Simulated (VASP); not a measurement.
# PbS (P-6m2) in VASP: notebook

PbS is run at these levels: LDA; tasks: single point.

All numbers are computed with VASP 6.6.1; they aren't measurements. Logs are shortened: lines on timing, memory, paths and dates and some standing lists are left out, and cuts for length are marked.

## 1. The cell of the first run

It takes space group P-6m2 (No. 187, hexagonal). Conventional cell: a = 4.161 Å, b = 4.161 Å, c = 3.854 Å, α = 90.00°, β = 90.00°, γ = 120.00°. Within 4.2 Å of Pb (site symmetry -6m2) lie 6 S at 3.08 Å and 8 Pb at 3.85 to 4.16 Å. Within 4.2 Å of S (site symmetry -6m2) lie 6 Pb at 3.08 Å and 8 S at 3.85 to 4.16 Å.

## 2. Single point, LDA

INCAR

```
PREC = Accurate ; ENCUT = 500
EDIFF = 1E-6 ; ISMEAR = -1
SIGMA = 0.1 ; LREAL = False
LASPH = True ; NELM = 120
ALGO = Normal ; ISIF = 2
LWAVE = False ; LCHARG = True
GGA = CA ; LELF = True
LVHAR = True ; NBANDS = 17
GGA_COMPAT = False
```

KPOINTS

```
regular mesh
0
Gamma
  6 6 6
```

POSCAR

```
PbS
1.0
    4.1611478674      0.0000000000      0.0000000000
   -2.0805739286      3.6036597587      0.0000000000
    0.0000000000      0.0000000000      3.8543492034
Pb S
1 1
Direct
    0.0000000000      0.0000000000      0.0000000000
    0.6666666667      0.3333333333      0.5000000000
```

Potentials or basis: VASP PAW LDA potentials, release 64 (Pb_d, S).

Started as:

```sh
> cat potpaw_LDA.64/Pb_d/POTCAR potpaw_LDA.64/S/POTCAR > POTCAR
> mpirun -np 1 vasp_std > vasp.out
```

OUTCAR:

```text
PREC = Accurate
   ENCUT = 500
   EDIFF = 1E-6
   ISMEAR = -1
   LREAL = False
   LASPH = True
   NELM = 120
   ISIF = 2
   GGA = CA

 ion  position               nearest neighbor table
   1  0.000  0.000  0.000-   2 3.08   2 3.08   2 3.08   2 3.08   2 3.08   2 3.08
   2  0.667  0.333  0.500-   1 3.08   1 3.08   1 3.08   1 3.08   1 3.08   1 3.08

  LATTYP: Found a hexagonal cell.
 ALAT       =     4.1611478674
 C/A-ratio  =     0.9262706653

  Lattice vectors:

 A1 = (   4.1611478674,   0.0000000000,   0.0000000000)
 A2 = (  -2.0805739286,   3.6036597587,   0.0000000000)
 A3 = (   0.0000000000,   0.0000000000,   3.8543492034)

Analysis of symmetry for initial positions (statically):
=====================================================================
 Subroutine PRICEL returns:
 Original cell was already a primitive cell.

 Routine SETGRP: Setting up the symmetry group for a
 hexagonal supercell.

 Subroutine GETGRP returns: Found 12 space group operations
 (whereof 12 operations were pure point group operations)
 out of a pool of 24 trial point group operations.

The static configuration has the point symmetry D_3h.

Analysis of symmetry for dynamics (positions and initial velocities):
=====================================================================
 Subroutine PRICEL returns:
 Original cell was already a primitive cell.

 Routine SETGRP: Setting up the symmetry group for a
 hexagonal supercell.

 Subroutine GETGRP returns: Found 12 space group operations
 (whereof 12 operations were pure point group operations)
 out of a pool of 24 trial point group operations.

The dynamic configuration has the point symmetry D_3h.

 Subroutine INISYM returns: Found 12 space group operations
 (whereof 12 operations are pure point group operations),
 and found     1 'primitive' translations

----------------------------------------------------------------------------------------

                                     Primitive cell

  volume of cell :      57.7974

  direct lattice vectors                    reciprocal lattice vectors
     4.161147867  0.000000000  0.000000000     0.240318304  0.138747838  0.000000000
    -2.080573929  3.603659759  0.000000000     0.000000000  0.277495676  0.000000000
     0.000000000  0.000000000  3.854349203     0.000000000  0.000000000  0.259447172

  length of vectors
     4.161147867  4.161147862  3.854349203     0.277495675  0.277495676  0.259447172

  position of ions in fractional coordinates (direct lattice)
[... 72 lines left out ...]
   ICHARG =      2    charge: 1-file 2-atom 10-const
   ISPIN  =      1    spin polarized calculation?
   LNONCOLLINEAR =      F non collinear calculations
   LSORBIT =      F    spin-orbit coupling
   LASPH  =      T    aspherical Exc in radial PAW
   ENCUT  =  500.0 eV  36.75 Ry    6.06 a.u.   7.59  7.59  7.03*2*pi/ulx,y,z
   NELM   =    120;   NELMIN=  2; NELMDL= -5     # of ELM steps
   EDIFF  = 0.1E-05   stopping-criterion for ELM
   LREAL  =      F    real-space projection
   EDIFFG = 0.1E-04   stopping-criterion for IOM
   NSW    =      0    number of steps for IOM
   IBRION =     -1    ionic relax: 0-MD 1-quasi-New 2-CG
   NFREE  =      0    steps in history (QN), initial steepest desc. (CG)
   ISIF   =      2    stress and relaxation
   ISYM   =      2    0-nonsym 1-usesym 2-fastsym
   POTIM  = 0.5000    time-step for ionic-motion
   TEBEG  =    0.0;   TEEND  =   0.0 temperature during run
   PSTRESS=    0.0 pullay stress
   NELECT =      20.0000    total number of electrons
   NUPDOWN=      -1.0000    fix difference up-down
   EMIN   =  10.00;   EMAX   =-10.00  energy-range for DOS
   EFERMI =   0.00;   METHOD = LEGACY
   ISMEAR =    -1;   SIGMA  =   0.10  broadening in eV -4-tet -1-fermi 0-gaus
   EFERMI_NEDOS =   21; number of points for ismear=-14 and -15
   IALGO  =     38    algorithm
   IMIX   =      4    mixing-type and parameters
     AMIX     =   0.40;   BMIX     =  1.00
     AMIX_MAG =   1.60;   BMIX_MAG =  1.00
  volume/ion in A,a.u.               =      28.90       195.02
  Fermi-wavevector in a.u.,A,eV,Ry     =   1.149341  2.171939 17.973083  1.320984
  Thomas-Fermi vector in A             =   2.286011
   LORBIT       =      0    0 simple, 1 ext, 2 COOP (PROOUT), +10 PAW based schemes
   GGA     = CA    functional components
   LHFCALC =     F    Hartree Fock is set to
   AEXX    =    0.0000 exact exchange contribution
   IVDW    =     0    specifies the selected vdW correction
   LEPSILON=     F    determine dielectric tensor
   LRPA    =     F    only Hartree local field effects (RPA)
 non-spin polarized calculation
  energy-cutoff  :      500.00
  volume of cell :       57.80
 maximum number of plane-waves:      1482
   NGX = 15   NGY = 15   NGZ = 15

 number of electron      20.0000000 magnetization

 Free energy of the ion-electron system (eV)
  ---------------------------------------------------
  ext. energy  EPLUGINS =         0.00000000
  ---------------------------------------------------
  free energy    TOTEN  =        -9.58935730 eV

  energy without entropy =       -9.58564825  energy(sigma->0) =       -9.58750278

 E-fermi :   4.3583     XC(G=0):  -9.5603

 val. band max:        4.3048264436   @ k =   0.0000   0.0000   0.5000
 cond. band min:       4.4285391347   @ k =   0.3333   0.3333   0.0000
 fundamental gap:      0.1237126911
 Fermi energy:         4.3583295961

 k-point     1 :       0.0000    0.0000    0.0000
  band No.  band energies     occupation
      1     -12.4360      2.00000
      2     -12.4210      2.00000
      3     -12.4210      2.00000
      4     -12.3350      2.00000
      5     -12.3350      2.00000
      6      -8.3897      2.00000
[... 457 lines left out ...]
      4     -12.3765      2.00000
      5     -12.3076      2.00000
      6      -6.9646      2.00000
[... 9 lines left out ...]
     16      14.8114      0.00000
     17      16.3247      0.00000

 [... further k-points ...]
[... 5 lines left out ...]
  --------------------------------------------------------------------------------------
  -------------------------------------------------------------------------------------
  Total       -2.1824293     -2.1824293     -2.6083035     -0.0000000      0.0000000     -0.0000000
  in kB      -60.4982458    -60.4982457    -72.3037322     -0.0000001      0.0000000     -0.0000000
  external PRESSURE =     -64.4334079 kB  Pullay stress =       0.0000000 kB

 VOLUME and BASIS-vectors are now :
 -----------------------------------------------------------------------------
  energy-cutoff  :      500.00
  volume of cell :       57.80
      direct lattice vectors                 reciprocal lattice vectors
     4.161147867  0.000000000  0.000000000     0.240318304  0.138747838  0.000000000
    -2.080573929  3.603659759  0.000000000     0.000000000  0.277495676  0.000000000
     0.000000000  0.000000000  3.854349203     0.000000000  0.000000000  0.259447172

 POSITION                                       TOTAL-FORCE (eV/Angst)
 -----------------------------------------------------------------------------------
      0.00000      0.00000      0.00000        -0.000000     -0.000000      0.000000
      2.08057      1.20122      1.92717         0.000000      0.000000      0.000000
 -----------------------------------------------------------------------------------
    total drift:                               -0.000000      0.000000      0.000000

  FREE ENERGIE OF THE ION-ELECTRON SYSTEM (eV)
  ---------------------------------------------------
  free  energy   TOTEN  =        -9.5893573003 eV

  energy  without entropy=       -9.5856482534  energy(sigma->0) =       -9.58750278
```

OSZICAR:

```text
N       E                     dE             d eps       ncg     rms          rms(c)
DAV:   1     0.153502032359E+03    0.15350E+03   -0.93806E+03   952   0.116E+03
DAV:   2     0.190865204868E+01   -0.15159E+03   -0.14615E+03  1022   0.303E+02
DAV:   3    -0.991262793575E+01   -0.11821E+02   -0.11727E+02  1232   0.902E+01
DAV:   4    -0.102012367996E+02   -0.28861E+00   -0.28832E+00  1223   0.159E+01
DAV:   5    -0.102125384190E+02   -0.11302E-01   -0.11301E-01  1377   0.296E+00    0.402E+00
DAV:   6    -0.960967247826E+01    0.60287E+00   -0.18602E+00  1459   0.843E+00    0.288E+00
DAV:   7    -0.959795632199E+01    0.11716E-01   -0.10724E-01  1077   0.166E+00    0.161E+00
DAV:   8    -0.958969547040E+01    0.82609E-02   -0.17514E-02  1270   0.109E+00    0.290E-01
DAV:   9    -0.958934035041E+01    0.35512E-03   -0.31649E-03  1286   0.348E-01    0.111E-01
DAV:  10    -0.958936378243E+01   -0.23432E-04   -0.28262E-04  1133   0.102E-01    0.748E-02
DAV:  11    -0.958935701275E+01    0.67697E-05   -0.25037E-05  1282   0.358E-02    0.101E-02
DAV:  12    -0.958935730029E+01   -0.28753E-06   -0.15827E-06  1129   0.112E-02
   1 F= -.95893573E+01 E0= -.95875028E+01  d E =-.370905E-02
```

Wall time 30 s (1 thread of Intel Xeon Platinum 8259CL at 2.50GHz (Skylake/Cascade Lake), shared host); peak memory 0.15 GiB.

What came out:

```
Free energy            : -9.5894 eV
Pressure               : -6.4 GPa
Band gap on the k mesh : zero (bands 10 and 11 overlap by 0.35 eV)
```

Levels at points of the mesh, in eV from the Fermi level:
```tsv
k point	band 8	band 9	band 10	band 11	band 12	band 13
(0.00, 0.00, 0.00)	-1.96	-1.50	-1.50	3.33	3.33	5.31
(0.50, 0.00, 0.00)	-2.46	-1.77	-1.03	1.78	3.74	4.93
(0.00, 0.00, 0.50)	-0.94	-0.94	-0.05	0.73	3.64	3.64
(0.50, 0.00, 0.50)	-3.79	-3.77	-1.25	2.05	2.64	2.72
```

Caveat: the cell stands under tension; semilocal functionals underestimate gaps, and a narrow one can read as zero; spin-orbit coupling is left out, which moves the levels of the heavy elements.

## 3. Single point, LDA

This run uses another cell than the first one, of 29.63 Å³/atom.

INCAR

```
SYSTEM = PbS
PREC = Accurate
ENCUT = 500
EDIFF = 1E-6
ISMEAR = -1
SIGMA = 0.1
LREAL = .FALSE.
LASPH = .TRUE.
NELM = 120
ALGO = Normal
ISIF = 2
LWAVE = .FALSE.
LCHARG = .FALSE.
NBANDS = 17
GGA_COMPAT = .FALSE.
```

KPOINTS

```
Automatic mesh
0
G
  6 6 6
  0 0 0
```

POSCAR

```
PbS
1.0
    4.1959708074      0.0000000000      0.0000000000
   -2.0979853986      3.6338173094      0.0000000000
    0.0000000000      0.0000000000      3.8866046712
Pb S
1 1
Direct
    0.0000000000      0.0000000000      0.0000000000
    0.6666666667      0.3333333333      0.5000000000
```

Potentials or basis: VASP PAW LDA potentials, release 64 (Pb_d, S).

Started as:

```sh
> cat potpaw_LDA.64/Pb_d/POTCAR potpaw_LDA.64/S/POTCAR > POTCAR
> mpirun -np 1 vasp_std > vasp.out
```

OUTCAR:

```text
SYSTEM = PbS
   PREC = Accurate
   ENCUT = 500
   EDIFF = 1E-6
   ISMEAR = -1
   LREAL = .FALSE.
   LASPH = .TRUE.
   NELM = 120
   ISIF = 2

 ion  position               nearest neighbor table
   1  0.000  0.000  0.000-   2 3.11   2 3.11   2 3.11   2 3.11   2 3.11   2 3.11
   2  0.667  0.333  0.500-   1 3.11   1 3.11   1 3.11   1 3.11   1 3.11   1 3.11

  LATTYP: Found a hexagonal cell.
 ALAT       =     4.1959708074
 C/A-ratio  =     0.9262706653

  Lattice vectors:

 A1 = (   4.1959708074,   0.0000000000,   0.0000000000)
 A2 = (  -2.0979853986,   3.6338173094,   0.0000000000)
 A3 = (   0.0000000000,   0.0000000000,   3.8866046712)

Analysis of symmetry for initial positions (statically):
=====================================================================
 Subroutine PRICEL returns:
 Original cell was already a primitive cell.

 Routine SETGRP: Setting up the symmetry group for a
 hexagonal supercell.

 Subroutine GETGRP returns: Found 12 space group operations
 (whereof 12 operations were pure point group operations)
 out of a pool of 24 trial point group operations.

[... 156 lines left out ...]
  ext. energy  EPLUGINS =         0.00000000
  ---------------------------------------------------
  free energy    TOTEN  =        -9.52754143 eV

  energy without entropy =       -9.52344294  energy(sigma->0) =       -9.52549219

 E-fermi :   4.0860     XC(G=0):  -9.4505

 val. band max:        4.0003541847   @ k =   0.0000   0.0000   0.5000
 cond. band min:       4.1309940220   @ k =   0.3333   0.3333   0.0000
 fundamental gap:      0.1306398374
 Fermi energy:         4.0860219248

 k-point     1 :       0.0000    0.0000    0.0000
  band No.  band energies     occupation
      1     -12.6941      2.00000
      2     -12.6840      2.00000
      3     -12.6840      2.00000
      4     -12.6016      2.00000
      5     -12.6016      2.00000
      6      -8.4891      2.00000
[... 457 lines left out ...]
      4     -12.6424      2.00000
      5     -12.5768      2.00000
      6      -7.1459      2.00000
[... 9 lines left out ...]
     16      14.5134      0.00000
     17      15.9487      0.00000

 [... further k-points ...]
[... 5 lines left out ...]
  --------------------------------------------------------------------------------------
  -------------------------------------------------------------------------------------
  Total       -2.4757598     -2.4757597     -3.0347258     -0.0000000      0.0000000     -0.0000000
  in kB      -66.9349842    -66.9349840    -82.0472691     -0.0000001      0.0000000     -0.0000000
  external PRESSURE =     -71.9724124 kB  Pullay stress =       0.0000000 kB

 VOLUME and BASIS-vectors are now :
 -----------------------------------------------------------------------------
  energy-cutoff  :      500.00
  volume of cell :       59.26
      direct lattice vectors                 reciprocal lattice vectors
     4.195970807  0.000000000  0.000000000     0.238323870  0.137596350  0.000000000
    -2.097985399  3.633817309  0.000000000     0.000000000  0.275192701  0.000000000
     0.000000000  0.000000000  3.886604671     0.000000000  0.000000000  0.257293984

 POSITION                                       TOTAL-FORCE (eV/Angst)
 -----------------------------------------------------------------------------------
      0.00000      0.00000      0.00000         0.000000      0.000000      0.000000
      2.09799      1.21127      1.94330        -0.000000     -0.000000      0.000000
 -----------------------------------------------------------------------------------
    total drift:                               -0.000000      0.000000      0.000000

  FREE ENERGIE OF THE ION-ELECTRON SYSTEM (eV)
  ---------------------------------------------------
  free  energy   TOTEN  =        -9.5275414328 eV

  energy  without entropy=       -9.5234429425  energy(sigma->0) =       -9.52549219
```

It took 22 s on 1 thread of Intel Xeon Platinum 8259CL at 2.50GHz (Skylake/Cascade Lake), shared host; peak memory 0.16 GiB.

Results:

```
Free energy            : -9.5275 eV
Pressure               : -7.2 GPa
Band gap on the k mesh : zero (bands 10 and 11 overlap by 0.24 eV)
```

Stress tensor (GPa, compression positive):
```
-6.69  0.00  0.00
 0.00 -6.69  0.00
 0.00  0.00 -8.20
```

Levels at points of the mesh, in eV from the Fermi level:
```
           k point  band 6  band 7  band 8  band 9  band 10  band 11  band 12  band 13  band 14  band 15
(0.00, 0.00, 0.00)  -12.58   -6.64   -1.87   -1.42    -1.42     3.31     3.31     5.37     5.92     6.73
(0.50, 0.00, 0.00)  -11.63   -8.24   -2.35   -1.73    -0.96     1.75     3.70     4.82     5.43    10.62
(0.00, 0.00, 0.50)  -11.60   -8.68   -0.87   -0.87    -0.09     0.72     3.59     3.59     8.21     8.21
(0.50, 0.00, 0.50)  -11.10   -7.36   -3.64   -3.64    -1.18     2.07     2.63     2.73     7.86    10.01
```

Caveat: the cell stands under tension; semilocal functionals underestimate gaps, and a narrow one can read as zero; spin-orbit coupling is left out, which moves the levels of the heavy elements.

The gap in the log of VASP goes by the Fermi energy; the results here count the filled bands.